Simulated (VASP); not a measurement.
A run of VASP 6.6.1:

Contents of INCAR:

```
SYSTEM = Th2TeN2
PREC = Accurate ; ENCUT = 600
EDIFF = 1E-6 ; ISMEAR = -1
SIGMA = 0.01 ; LREAL = .FALSE.
LASPH = .TRUE. ; NELM = 200
ALGO = Normal ; ISIF = 2
LWAVE = .FALSE. ; LCHARG = .FALSE.
GGA = PS ; NBANDS = 28
GGA_COMPAT = .FALSE. ; LMAXMIX = 6
```

The input KPOINTS:

```
Automatic mesh
0
G
  6 6 6
  0 0 0
```

The input POSCAR:

```
Th2TeN2
1.0
   -2.0469500000      2.0469500000      6.5070000000
    2.0469500000     -2.0469500000      6.5070000000
    2.0469500000      2.0469500000     -6.5070000000
Th Te N
2 1 2
Direct
    0.3440000000      0.3440000000      0.0000000000
    0.6560000000      0.6560000000      0.0000000000
    0.0000000000      0.0000000000      0.0000000000
    0.2500000000      0.7500000000      0.5000000000
    0.7500000000      0.2500000000      0.5000000000
```

Potentials or basis: VASP PAW PBE potentials, release 64 (Th, Te, N).

Command:

```sh
$ cat potpaw_PBE.64/Th/POTCAR potpaw_PBE.64/Te/POTCAR potpaw_PBE.64/N/POTCAR > POTCAR
$ mpirun -np 1 vasp_std > vasp.out
```

Hardware: 1 thread of Intel(R) Xeon(R) Platinum 8375C CPU @ 2.90GHz (Ice Lake) (shared host).

Question: Estimate the wall time of this run.

Answer: Run time: 5.1 min on 1 thread of Intel(R) Xeon(R) Platinum 8375C CPU @ 2.90GHz (Ice Lake) (shared host), peak memory 0.58 GiB. Counts: scf iterations 17, k points 30.
